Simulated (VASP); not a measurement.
# BN (P6_3mc) in VASP: a series of runs, part 3 of 4

VASP 6.6.1.

## (5) Single point, PBE

File INCAR:

```
ALGO = Normal
EDIFF = 1E-6
ENCUT = 600
GGA = PE
GGA_COMPAT = False
ISIF = 2
ISMEAR = 0
LASPH = True
LCHARG = False
LREAL = False
LWAVE = False
NBANDS = 16
NELM = 120
PREC = Accurate
SIGMA = 0.05
```

File KPOINTS:

```
k-points
0
Gamma
  12 12 6
```

File POSCAR:

```
BN
1.0
    2.5023501209      0.0000000000      0.0000000000
   -1.2511750604      2.1670987739      0.0000000000
    0.0000000000      0.0000000000      4.4028850377
B N
2 2
Direct
    0.6666666667      0.3333333333      0.9998064452
    0.3333333333      0.6666666667      0.4998064452
    0.6666666667      0.3333333333      0.6607002997
    0.3333333333      0.6666666667      0.1607002997
```

Potentials or basis: VASP PAW PBE potentials, release 64 (B, N).

Command:

```console
$ cat potpaw_PBE.64/B/POTCAR potpaw_PBE.64/N/POTCAR > POTCAR
$ mpirun -np 1 vasp_std > vasp.out
```

OUTCAR:

```text
EDIFF = 1E-6
   ENCUT = 600
   GGA = PE
   ISIF = 2
   ISMEAR = 0
   LASPH = True
   LREAL = False
   NELM = 120
   PREC = Accurate

 ion  position               nearest neighbor table
   1  0.667  0.333  1.000-   3 1.49   4 1.61   4 1.61   4 1.61
   2  0.333  0.667  0.500-   4 1.49   3 1.61   3 1.61   3 1.61
   3  0.667  0.333  0.661-   1 1.49   2 1.61   2 1.61   2 1.61
   4  0.333  0.667  0.161-   2 1.49   1 1.61   1 1.61   1 1.61

  LATTYP: Found a hexagonal cell.
 ALAT       =     2.5023501209
 C/A-ratio  =     1.7595000000

  Lattice vectors:

 A1 = (   2.5023501209,   0.0000000000,   0.0000000000)
 A2 = (  -1.2511750604,   2.1670987739,   0.0000000000)
 A3 = (   0.0000000000,   0.0000000000,   4.4028850377)

Analysis of symmetry for initial positions (statically):
=====================================================================
 Subroutine PRICEL returns:
 Original cell was already a primitive cell.

 Routine SETGRP: Setting up the symmetry group for a
 hexagonal supercell.

 Subroutine GETGRP returns: Found 12 space group operations
 (whereof  6 operations were pure point group operations)
 out of a pool of 24 trial point group operations.

The static configuration has the point symmetry C_3v.
 The point group associated with its full space group is C_6v.

Analysis of symmetry for dynamics (positions and initial velocities):
=====================================================================
 Subroutine PRICEL returns:
 Original cell was already a primitive cell.

 Routine SETGRP: Setting up the symmetry group for a
 hexagonal supercell.

 Subroutine GETGRP returns: Found 12 space group operations
 (whereof  6 operations were pure point group operations)
[... 119 lines left out ...]
   NUPDOWN=      -1.0000    fix difference up-down
   EMIN   =  10.00;   EMAX   =-10.00  energy-range for DOS
   EFERMI =   0.00;   METHOD = LEGACY
   ISMEAR =     0;   SIGMA  =   0.05  broadening in eV -4-tet -1-fermi 0-gaus
   EFERMI_NEDOS =   21; number of points for ismear=-14 and -15
   IALGO  =     38    algorithm
   IMIX   =      4    mixing-type and parameters
     AMIX     =   0.40;   BMIX     =  1.00
     AMIX_MAG =   1.60;   BMIX_MAG =  1.00
  volume/ion in A,a.u.               =       5.97        40.28
  Fermi-wavevector in a.u.,A,eV,Ry     =   1.432606  2.707233 27.924055  2.052360
  Thomas-Fermi vector in A             =   2.552215
   LORBIT       =      0    0 simple, 1 ext, 2 COOP (PROOUT), +10 PAW based schemes
   GGA     = PE    functional components
   LHFCALC =     F    Hartree Fock is set to
   AEXX    =    0.0000 exact exchange contribution
   IVDW    =     0    specifies the selected vdW correction
   LEPSILON=     F    determine dielectric tensor
   LRPA    =     F    only Hartree local field effects (RPA)
 non-spin polarized calculation
 Gauss-broadening in eV      SIGMA  =   0.05
  energy-cutoff  :      600.00
  volume of cell :       23.88
 maximum number of plane-waves:       825
 NGX is ok and might be reduce to    20

 number of electron      16.0000000 magnetization

 Free energy of the ion-electron system (eV)
  ---------------------------------------------------
  ext. energy  EPLUGINS =         0.00000000
  ---------------------------------------------------
  free energy    TOTEN  =       -34.07275493 eV

  energy without entropy =      -34.07275493  energy(sigma->0) =      -34.07275493

 E-fermi :   8.6434     XC(G=0): -12.7938

 val. band max:        8.3504626534   @ k =   0.0000   0.0000   0.0000
 cond. band min:      10.7894832404   @ k =   0.3333   0.3333   0.0000
 fundamental gap:      2.4390205870
 Fermi energy:         8.6434493392

 k-point     1 :       0.0000    0.0000    0.0000
  band No.  band energies     occupation
      1     -12.8037      2.00000
      2      -9.2151      2.00000
      3      -3.9682      2.00000
      4       5.2880      2.00000
      5       6.2679      2.00000
      6       6.2679      2.00000
[... 433 lines left out ...]
      3      -1.4644      2.00000
      4       0.0400      2.00000
      5       1.7673      2.00000
      6       3.9435      2.00000
[... 8 lines left out ...]
     15      22.7684      0.00000
     16      23.6729      0.00000

 [... further k-points ...]
[... 5 lines left out ...]
  --------------------------------------------------------------------------------------
  -------------------------------------------------------------------------------------
  Total        3.0873777      3.0873777     -5.8792793      0.0000000      0.0000000      0.0000000
  in kB      207.1744629    207.1744629   -394.5213844      0.0000000      0.0000000      0.0000000
  external PRESSURE =       6.6091805 kB  Pullay stress =       0.0000000 kB

 VOLUME and BASIS-vectors are now :
 -----------------------------------------------------------------------------
  energy-cutoff  :      600.00
  volume of cell :       23.88
      direct lattice vectors                 reciprocal lattice vectors
     2.502350121  0.000000000  0.000000000     0.399624334  0.230723217  0.000000000
    -1.251175060  2.167098774  0.000000000     0.000000000  0.461446433  0.000000000
     0.000000000  0.000000000  4.402885038     0.000000000  0.000000000  0.227123804

 POSITION                                       TOTAL-FORCE (eV/Angst)
 -----------------------------------------------------------------------------------
      1.25118      0.72237      4.40203        -0.000000     -0.000000      3.963458
     -0.00000      1.44473      2.20059         0.000000      0.000000      3.963458
      1.25118      0.72237      2.90899         0.000000     -0.000000     -3.963458
     -0.00000      1.44473      0.70754        -0.000000     -0.000000     -3.963458
 -----------------------------------------------------------------------------------
    total drift:                               -0.000000     -0.000000      0.000074

  FREE ENERGIE OF THE ION-ELECTRON SYSTEM (eV)
  ---------------------------------------------------
  free  energy   TOTEN  =       -34.0727549312 eV

  energy  without entropy=      -34.0727549312  energy(sigma->0) =      -34.07275493
```

OSZICAR:

```text
N       E                     dE             d eps       ncg     rms          rms(c)
DAV:   1     0.476999216039E+02    0.47700E+02   -0.90855E+03  2432   0.109E+03
DAV:   2    -0.333345985281E+02   -0.81035E+02   -0.75011E+02  3392   0.261E+02
DAV:   3    -0.360186681181E+02   -0.26841E+01   -0.26765E+01  2960   0.441E+01
DAV:   4    -0.360258976505E+02   -0.72295E-02   -0.72289E-02  2824   0.252E+00
DAV:   5    -0.360259170996E+02   -0.19449E-04   -0.19449E-04  2896   0.123E-01    0.945E+00
DAV:   6    -0.342184819517E+02    0.18074E+01   -0.23135E+00  3120   0.147E+01    0.436E+00
DAV:   7    -0.341012911843E+02    0.11719E+00   -0.32112E-01  3064   0.464E+00    0.272E+00
DAV:   8    -0.340740505939E+02    0.27241E-01   -0.52390E-02  2968   0.187E+00    0.270E-01
DAV:   9    -0.340725102894E+02    0.15403E-02   -0.21633E-03  2952   0.601E-01    0.134E-01
DAV:  10    -0.340727496753E+02   -0.23939E-03   -0.51084E-04  2944   0.182E-01    0.250E-02
DAV:  11    -0.340727534441E+02   -0.37689E-05   -0.26933E-05  3048   0.524E-02    0.131E-02
DAV:  12    -0.340727548544E+02   -0.14103E-05   -0.43740E-06  2928   0.213E-02    0.212E-03
DAV:  13    -0.340727549312E+02   -0.76781E-07   -0.12365E-07  1216   0.350E-03
   1 F= -.34072755E+02 E0= -.34072755E+02  d E =-.799348E-19
```

It took 20 s on 1 thread of Intel Xeon 8481C, shared host; peak memory 0.15 GiB.

What came out:

```yaml
Free_energy: -34.0728 eV
Pressure: 0.7 GPa
Largest_force: 3.963 eV/Å
Band_gap_on_the_k_mesh: 2.44 eV (least direct gap 6.87 eV)
```

Forces on the atoms (eV/Å):
```
B    0.000  0.000  3.963
B    0.000  0.000  3.963
N    0.000  0.000 -3.963
N    0.000  0.000 -3.963
```

Stress tensor (GPa, compression positive):
```
 20.72   0.00   0.00
  0.00  20.72   0.00
  0.00   0.00 -39.45
```

Levels at points of the mesh, in eV from the valence-band top:
| k point | band 6 | band 7 | band 8 | band 9 | band 10 | band 11 |
| --- | --- | --- | --- | --- | --- | --- |
| (0.00, 0.00, 0.00) | -2.08 | 0.00 | 0.00 | 7.30 | 7.63 | 7.63 |
| (0.50, 0.00, 0.00) | -6.24 | -4.98 | -2.03 | 5.48 | 6.45 | 7.98 |
| (0.00, 0.00, 0.50) | -1.18 | -1.18 | -1.18 | 9.38 | 9.38 | 9.38 |
| (0.50, 0.00, 0.50) | -5.44 | -3.77 | -3.77 | 5.19 | 5.19 | 9.56 |

Caveat: the stress differs along the axes, from -39 to 21 GPa; forces of over 1 eV/Å act on the atoms, so gaps and moduli don't describe the material at rest. A k mesh can miss the band edges.

(Continued in part 4 of 4.)
